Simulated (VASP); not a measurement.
# Cr (P6_3/mmc) in VASP: a series of runs

The runs below take Cr through single point, with PBEsol.

All numbers are computed with VASP 6.6.1; they aren't measurements. Logs are shortened: lines on timing, memory, paths and dates and some standing lists are left out, and cuts for length are marked.

**1. The cell of the first run**

Symmetry: P6_3/mmc, No. 194, hexagonal system. The conventional cell has a = 2.473 Å, b = 2.473 Å, c = 8.671 Å, α = 90.00°, β = 90.00°, γ = 120.00°. Within 3.3 Å of Cr (site symmetry -3m) lie 12 Cr at 2.47 to 2.60 Å. Cr (site symmetry -6m2) has 12 Cr at 2.47 to 2.60 Å within 3.3 Å.

**2. Single point, PBEsol**

Input file INCAR:

```
SYSTEM = Cr
PREC = Accurate
ENCUT = 520
EDIFF = 1E-7
ISMEAR = -1
SIGMA = 0.1
LREAL = .False.
LASPH = .True.
NELM = 100
ALGO = Normal
ISIF = 2
LWAVE = .False.
LCHARG = .False.
GGA = PS
NBANDS = 32
```

Input file KPOINTS:

```
Automatic mesh
0
Gamma
  16 16 4
  0 0 0
```

Input file POSCAR:

```
Cr
1.0
    2.4730684377      0.0000000000      0.0000000000
   -1.2365342188      2.1417400923      0.0000000000
    0.0000000000      0.0000000000      8.6707878933
Cr
4
Direct
    1.0000000000      0.0000000000      0.0000000000
    1.0000000000      0.0000000000      0.5000000000
    0.3333333333      0.6666666667      0.2500000000
    0.6666666667      0.3333333333      0.7500000000
```

Potentials or basis: VASP PAW PBE potentials, release 64 (Cr_pv).

The run is started by

```sh
cat potpaw_PBE.64/Cr_pv/POTCAR > POTCAR
mpirun -np 1 vasp_std > vasp.out
```

OUTCAR:

```text
SYSTEM = Cr
   PREC = Accurate
   ENCUT = 520
   EDIFF = 1E-7
   ISMEAR = -1
   LREAL = .False.
   LASPH = .True.
   NELM = 100
   ISIF = 2
   GGA = PS

 ion  position               nearest neighbor table
   1  0.000  0.000  0.000-   3 2.60   4 2.60   3 2.60   4 2.60   4 2.60   3 2.60
   2  0.000  0.000  0.500-   3 2.60   4 2.60   3 2.60   4 2.60   4 2.60   3 2.60
   3  0.333  0.667  0.250-   1 2.60   2 2.60   1 2.60   2 2.60   1 2.60   2 2.60
   4  0.667  0.333  0.750-   1 2.60   2 2.60   1 2.60   2 2.60   1 2.60   2 2.60

  LATTYP: Found a hexagonal cell.
 ALAT       =     2.4730684377
 C/A-ratio  =     3.5060848948

  Lattice vectors:

 A1 = (   2.4730684377,   0.0000000000,   0.0000000000)
 A2 = (  -1.2365342188,   2.1417400923,   0.0000000000)
 A3 = (   0.0000000000,   0.0000000000,   8.6707878933)

Analysis of symmetry for initial positions (statically):
=====================================================================
 Subroutine PRICEL returns:
 Original cell was already a primitive cell.

 Routine SETGRP: Setting up the symmetry group for a
 hexagonal supercell.

 Subroutine GETGRP returns: Found 24 space group operations
 (whereof 12 operations were pure point group operations)
 out of a pool of 24 trial point group operations.

The static configuration has the point symmetry D_3d.
 The point group associated with its full space group is D_6h.

Analysis of symmetry for dynamics (positions and initial velocities):
=====================================================================
 Subroutine PRICEL returns:
 Original cell was already a primitive cell.

 Routine SETGRP: Setting up the symmetry group for a
 hexagonal supercell.

 Subroutine GETGRP returns: Found 24 space group operations
 (whereof 12 operations were pure point group operations)
 out of a pool of 24 trial point group operations.

The dynamic configuration has the point symmetry D_3d.
 The point group associated with its full space group is D_6h.

 Subroutine INISYM returns: Found 24 space group operations
 (whereof 12 operations are pure point group operations),
 and found     1 'primitive' translations

----------------------------------------------------------------------------------------

                                     Primitive cell

  volume of cell :      45.9263

  direct lattice vectors                    reciprocal lattice vectors
     2.473068438  0.000000000  0.000000000     0.404355975  0.233455031  0.000000000
    -1.236534219  2.141740092  0.000000000     0.000000000  0.466910062  0.000000000
     0.000000000  0.000000000  8.670787893     0.000000000  0.000000000  0.115329773

  length of vectors
     2.473068438  2.473068438  8.670787893     0.466910062  0.466910062  0.115329773

  position of ions in fractional coordinates (direct lattice)
     0.000000000  0.000000000  0.000000000
     0.000000000  0.000000000  0.500000000
     0.333333333  0.666666667  0.250000000
     0.666666667  0.333333333  0.750000000

  ion indices of the primitive-cell ions
   primitive index   ion index
                 1           1
                 2           2
                 3           3
                 4           4

----------------------------------------------------------------------------------------

 KPOINTS: Automatic mesh

Automatic generation of k-mesh.
 Grid dimensions read from file:
 generate k-points for:   16   16    4

 Generating k-lattice:

  Cartesian coordinates                     Fractional coordinates (reciprocal lattice)
     0.025272248  0.014590939  0.000000000     0.062500000 -0.000000000  0.000000000
     0.000000000  0.029181879  0.000000000     0.000000000  0.062500000  0.000000000
     0.000000000  0.000000000  0.028832443     0.000000000  0.000000000  0.250000000

  Length of vectors
     0.029181879  0.029181879  0.028832443

  Shift w.r.t. Gamma in fractional coordinates (k-lattice)
     0.000000000  0.000000000  0.000000000

 Subroutine IBZKPT returns following result:
 ===========================================

 Found     90 irreducible k-points:

 Following reciprocal coordinates:
            Coordinates               Weight
  0.000000  0.000000  0.000000      1.000000
  0.062500  0.000000  0.000000      6.000000
  0.125000  0.000000  0.000000      6.000000
  0.187500  0.000000  0.000000      6.000000
  0.250000  0.000000  0.000000      6.000000
  0.312500  0.000000  0.000000      6.000000
[... 16 lines left out ...]
  0.187500  0.187500  0.000000      6.000000
  0.250000  0.187500  0.000000     12.000000
 [... further k-points ...]
   k-points           NKPTS =     90   k-points in BZ     NKDIM =     90   number of bands    NBANDS=     32
   number of dos      NEDOS =    301   number of ions     NIONS =      4
   total plane-waves  NPLWV =  20736
   dimension x,y,z NGX =    18 NGY =   18 NGZ =   64
   dimension x,y,z NGXF=    36 NGYF=   36 NGZF=  128
   ions per type =               4
[... 40 lines left out ...]
   IVDW    =     0    specifies the selected vdW correction
   LEPSILON=     F    determine dielectric tensor
   LRPA    =     F    only Hartree local field effects (RPA)
 non-spin polarized calculation
  energy-cutoff  :      520.00
  volume of cell :       45.93
 maximum number of plane-waves:      1260
   NGX =  9   NGY =  9   NGZ = 33

 number of electron      47.9999940 magnetization

 Free energy of the ion-electron system (eV)
  ---------------------------------------------------
  ext. energy  EPLUGINS =         0.00000000
  ---------------------------------------------------
  free energy    TOTEN  =       -39.44299062 eV

  energy without entropy =      -39.23325941  energy(sigma->0) =      -39.33812502

 E-fermi :  10.7212     XC(G=0): -13.8501

 val. band max:       10.7171957227   @ k =   0.2500   0.2500   0.2500
 cond. band min:      10.7276304494   @ k =   0.3125   0.0625   0.2500
 fundamental gap:      0.0104347267
 Fermi energy:        10.7211930795

 k-point     1 :       0.0000    0.0000    0.0000
  band No.  band energies     occupation
      1     -32.4224      2.00000
      2     -32.0321      2.00000
      3     -32.0242      2.00000
      4     -31.6185      2.00000
      5     -31.5181      2.00000
      6     -31.5181      2.00000
[... 24 lines left out ...]
     31      12.3494      0.00000
     32      12.5975      0.00000

 k-point     2 :       0.0625    0.0000    0.0000
  band No.  band energies     occupation
      1     -32.4102      2.00000
      2     -32.0301      2.00000
      3     -32.0223      2.00000
      4     -31.6204      2.00000
      5     -31.5528      2.00000
      6     -31.5278      2.00000
[... 24 lines left out ...]
     31      12.3638      0.00000
     32      12.4273      0.00000

 k-point     3 :       0.1250    0.0000    0.0000
  band No.  band energies     occupation
      1     -32.3748      2.00000
      2     -32.0270      2.00000
      3     -32.0202      2.00000
      4     -31.6500      2.00000
      5     -31.6273      2.00000
      6     -31.6060      2.00000
[... 24 lines left out ...]
     31      12.3721      0.00000
     32      12.5343      0.00000

 k-point     4 :       0.1875    0.0000    0.0000
  band No.  band energies     occupation
      1     -32.3199      2.00000
      2     -32.0353      2.00000
      3     -32.0331      2.00000
      4     -31.7914      2.00000
      5     -31.7424      2.00000
      6     -31.7044      2.00000
[... 24 lines left out ...]
     31      12.3710      0.00000
     32      12.4973      0.00000

 k-point     5 :       0.2500    0.0000    0.0000
  band No.  band energies     occupation
      1     -32.2528      2.00000
      2     -32.0976      2.00000
      3     -32.0834      2.00000
      4     -31.9526      2.00000
      5     -31.9098      2.00000
      6     -31.7976      2.00000
[... 584 lines left out ...]
     31      13.2936      0.00000
     32      13.5426      0.00000

 k-point    22 :       0.4375    0.1250    0.0000
  band No.  band energies     occupation
      1     -32.4270      2.00000
      2     -32.3907      2.00000
      3     -32.3322      2.00000
      4     -32.2919      2.00000
      5     -31.9440      2.00000
      6     -31.9100      2.00000
[... 24 lines left out ...]
     31      13.2375      0.00000
     32      13.4822      0.00000

 k-point    23 :       0.1875    0.1875    0.0000
  band No.  band energies     occupation
      1     -32.1888      2.00000
      2     -32.1749      2.00000
      3     -32.1569      2.00000
      4     -32.0828      2.00000
      5     -32.0694      2.00000
      6     -31.8427      2.00000
[... 24 lines left out ...]
     31      12.9614      0.00000
     32      13.1950      0.00000

 k-point    24 :       0.2500    0.1875    0.0000
  band No.  band energies     occupation
      1     -32.2661      2.00000
      2     -32.2474      2.00000
      3     -32.1823      2.00000
      4     -32.1528      2.00000
      5     -32.0873      2.00000
      6     -31.8769      2.00000
[... 24 lines left out ...]
     31      13.3174      0.00000
     32      13.3558      0.00000

 [... further k-points ...]
[... 5 lines left out ...]
  --------------------------------------------------------------------------------------
  -------------------------------------------------------------------------------------
  Total       -0.1385259     -0.1385259     -0.1485891     -0.0000000      0.0000000      0.0000000
  in kB       -4.8325930     -4.8325930     -5.1836547     -0.0000000      0.0000000      0.0000000
  external PRESSURE =      -4.9496136 kB  Pullay stress =       0.0000000 kB

 VOLUME and BASIS-vectors are now :
 -----------------------------------------------------------------------------
  energy-cutoff  :      520.00
  volume of cell :       45.93
      direct lattice vectors                 reciprocal lattice vectors
     2.473068438  0.000000000  0.000000000     0.404355975  0.233455031  0.000000000
    -1.236534219  2.141740092  0.000000000     0.000000000  0.466910062  0.000000000
     0.000000000  0.000000000  8.670787893     0.000000000  0.000000000  0.115329773

 POSITION                                       TOTAL-FORCE (eV/Angst)
 -----------------------------------------------------------------------------------
      0.00000      0.00000      0.00000         0.000000      0.000000      0.000000
      0.00000      0.00000      4.33539         0.000000      0.000000      0.000000
     -0.00000      1.42783      2.16770         0.000000      0.000000      0.000000
      1.23653      0.71391      6.50309        -0.000000     -0.000000     -0.000000
 -----------------------------------------------------------------------------------
    total drift:                                0.000000     -0.000000      0.000000

  FREE ENERGIE OF THE ION-ELECTRON SYSTEM (eV)
  ---------------------------------------------------
  free  energy   TOTEN  =       -39.4429906220 eV

  energy  without entropy=      -39.2332594105  energy(sigma->0) =      -39.33812502
```

Run time: 2.4 min. Hardware: 1 thread of Intel Xeon 6975P-C, shared host; peak memory 0.22 GiB.

Results:

| Item | Value |
| --- | --- |
| Free energy | -39.4430 eV |
| Pressure | -0.5 GPa |
| Band gap on the k mesh | zero (band 24 reaches 11.67 eV, above the bottom of band 25 at 10.41 eV) |

Caveat: the PAW data sets were made with another functional, which shifts forces and pressure a little; the run has no spin polarisation. Spin polarisation is off, so any magnetic state and its effect on volume and gap are missing.

**3. Single point, PBEsol (volume scaled by 1.04)**

Input file INCAR:

```
SYSTEM = Cr
PREC = Accurate ; ENCUT = 520
EDIFF = 1E-6 ; ISMEAR = -1
SIGMA = 0.1 ; LREAL = .False.
LASPH = .True. ; NELM = 80
ALGO = Normal ; ISIF = 2
LWAVE = .False. ; LCHARG = .False.
GGA = PS ; NBANDS = 32
```

Input file KPOINTS:

```
regular mesh
0
Gamma
  16 16 4
  0 0 0
```

Input file POSCAR:

```
Cr
1.0
    2.5056125439      0.0000000000      0.0000000000
   -1.2528062720      2.1699241151      0.0000000000
    0.0000000000      0.0000000000      8.7848902926
Cr
4
Direct
    1.0000000000      0.0000000000      0.0000000000
    1.0000000000      0.0000000000      0.5000000000
    0.3333333333      0.6666666667      0.2500000000
    0.6666666667      0.3333333333      0.7500000000
```

Potentials or basis: VASP PAW PBE potentials, release 64 (Cr_pv).

The run is started by

```sh
cat potpaw_PBE.64/Cr_pv/POTCAR > POTCAR
mpirun -np 1 vasp_std > vasp.out
```

Wall time 2.9 min (1 thread of Intel Xeon 6975P-C, shared host); peak memory 0.24 GiB.

The run converged. Its results:

```
Free energy            : -39.3833 eV
Pressure               : -9.7 GPa
Band gap on the k mesh : zero (band 24 reaches 11.08 eV, above the bottom of band 25 at 9.88 eV)
```

Stress tensor (GPa, compression positive):
```
-9.98  0.00  0.00
 0.00 -9.98  0.00
 0.00  0.00 -9.27
```

Levels at points of the mesh, in eV from the Fermi level:
```csv
k point,band 20,band 21,band 22,band 23,band 24,band 25,band 26,band 27,band 28,band 29
"(0.00, 0.00, 0.00)",-0.44,-0.44,-0.36,-0.36,-0.18,-0.18,-0.07,-0.07,-0.03,1.11
"(0.50, 0.00, 0.00)",-1.43,-0.73,-0.27,-0.25,0.89,0.90,1.73,2.33,2.33,2.61
"(0.00, 0.00, 0.50)",-0.95,-0.37,-0.37,-0.37,-0.37,-0.18,-0.18,-0.18,-0.18,1.29
"(0.50, 0.00, 0.50)",-1.54,0.06,0.06,0.12,0.12,0.66,0.66,1.87,1.87,2.77
```

Caveat: the PAW data sets were made with another functional, which shifts forces and pressure a little; the run has no spin polarisation.

**4. Single point, PBEsol (volume scaled by 1.08)**

Input file INCAR:

```
SYSTEM = Cr
PREC = Accurate
ENCUT = 520
EDIFF = 1E-7
ISMEAR = -1
SIGMA = 0.1
LREAL = .FALSE.
LASPH = .TRUE.
NELM = 100
ALGO = Normal
ISIF = 2
LWAVE = .FALSE.
LCHARG = .FALSE.
GGA = PS
NBANDS = 32
```

Input file KPOINTS:

```
Automatic mesh
0
G
  16 16 4
  0 0 0
```

Input file POSCAR:

```
Cr
1.0
    2.5373325258      0.0000000000      0.0000000000
   -1.2686662629      2.1973944252      0.0000000000
    0.0000000000      0.0000000000      8.8961032417
Cr
4
Direct
    1.0000000000      0.0000000000      0.0000000000
    1.0000000000      0.0000000000      0.5000000000
    0.3333333333      0.6666666667      0.2500000000
    0.6666666667      0.3333333333      0.7500000000
```

The run is started by

```sh
cat potpaw_PBE.64/Cr_pv/POTCAR > POTCAR
mpirun -np 1 vasp_std > vasp.out
```

It took 3.5 min on 1 thread of Intel Xeon 6975P-C, shared host; peak memory 0.24 GiB.

Results (log left out):

```
Free energy            : -39.2278 eV
Pressure               : -17.2 GPa
Band gap on the k mesh : zero (band 24 reaches 10.54 eV, above the bottom of band 25 at 9.39 eV)
```

Stress tensor (GPa, compression positive):
```
-17.69   0.00   0.00
  0.00 -17.69   0.00
  0.00   0.00 -16.35
```

Levels at points of the mesh, in eV from the Fermi level:
```tsv
k point	band 21	band 22	band 23	band 24	band 25	band 26	band 27	band 28
(0.00, 0.00, 0.00)	-0.41	-0.33	-0.33	-0.16	-0.16	-0.07	-0.06	-0.06
(0.50, 0.00, 0.00)	-0.72	-0.26	-0.23	0.86	0.86	1.63	2.20	2.21
(0.00, 0.00, 0.50)	-0.34	-0.34	-0.34	-0.34	-0.16	-0.16	-0.16	-0.16
(0.50, 0.00, 0.50)	0.07	0.07	0.09	0.09	0.62	0.62	1.77	1.77
```

Caveat: the PAW data sets were made with another functional, which shifts forces and pressure a little; the run has no spin polarisation. Spin polarisation is off, so any magnetic state and its effect on volume and gap are missing.

**5. Single point, PBEsol (volume scaled by 1.12)**

Input file INCAR:

```
SYSTEM = Cr
ALGO = Normal ; EDIFF = 1E-7
ENCUT = 520 ; GGA = PS
ISIF = 2 ; ISMEAR = -1
LASPH = .True. ; LCHARG = .False.
LREAL = .False. ; LWAVE = .False.
NBANDS = 32 ; NELM = 60
PREC = Accurate ; SIGMA = 0.1
```

Input file KPOINTS:

```
k-points
0
Gamma
  16 16 4
  0 0 0
```

Input file POSCAR:

```
Cr
1.0
    2.5682786552      0.0000000000      0.0000000000
   -1.2841393276      2.2241945594      0.0000000000
    0.0000000000      0.0000000000      9.0046029988
Cr
4
Direct
    1.0000000000      0.0000000000      0.0000000000
    1.0000000000      0.0000000000      0.5000000000
    0.3333333333      0.6666666667      0.2500000000
    0.6666666667      0.3333333333      0.7500000000
```

The run is started by

```sh
cat potpaw_PBE.64/Cr_pv/POTCAR > POTCAR
mpirun -np 1 vasp_std > vasp.out
```

It took 3.7 min on 1 thread of Intel Xeon 6975P-C, shared host; peak memory 0.24 GiB.

The run converged. Its results:

* Free energy: -38.9948 eV
* Pressure: -23.3 GPa
* Band gap on the k mesh: zero (band 24 reaches 10.03 eV, above the bottom of band 25 at 8.93 eV)

Stress tensor (GPa, compression positive):
```
-23.92   0.00   0.00
  0.00 -23.92   0.00
  0.00   0.00 -22.08
```

Levels at points of the mesh, in eV from the Fermi level:
| k point | band 21 | band 22 | band 23 | band 24 | band 25 | band 26 | band 27 | band 28 |
| --- | --- | --- | --- | --- | --- | --- | --- | --- |
| (0.00, 0.00, 0.00) | -0.38 | -0.31 | -0.31 | -0.15 | -0.15 | -0.10 | -0.05 | -0.05 |
| (0.50, 0.00, 0.00) | -0.71 | -0.26 | -0.21 | 0.82 | 0.82 | 1.54 | 2.09 | 2.10 |
| (0.00, 0.00, 0.50) | -0.32 | -0.32 | -0.32 | -0.32 | -0.15 | -0.15 | -0.15 | -0.15 |
| (0.50, 0.00, 0.50) | 0.07 | 0.07 | 0.07 | 0.07 | 0.58 | 0.58 | 1.68 | 1.68 |

Caveat: the PAW data sets were made with another functional, which shifts forces and pressure a little; the run has no spin polarisation. Spin polarisation is off, so any magnetic state and its effect on volume and gap are missing.

**6. Summary**

| cell | gap on the mesh (eV) | pressure (GPa) |
| --- | --- | --- |
| a = 2.473, b = 2.473, c = 8.671 Å, angles 90.0, 90.0, 120.0°, 4 atoms | none | -0.5 |
| a = 2.506, b = 2.506, c = 8.785 Å, angles 90.0, 90.0, 120.0°, 4 atoms | none | -9.7 |
| a = 2.537, b = 2.537, c = 8.896 Å, angles 90.0, 90.0, 120.0°, 4 atoms | none | -17.2 |
| a = 2.568, b = 2.568, c = 9.005 Å, angles 90.0, 90.0, 120.0°, 4 atoms | none | -23.3 |

Alike in all rows: task single point; level PBEsol; potentials or basis VASP PAW PBE potentials, release 64 (Cr_pv); no spin polarisation; k mesh 16 × 16 × 4; cutoff (eV) 520; smearing fermi-dirac 0.1 eV.

Caveats: the PAW data sets were made with another functional, which shifts forces and pressure a little; the run has no spin polarisation.

Absolute energies hang on the potentials; compare differences alone.
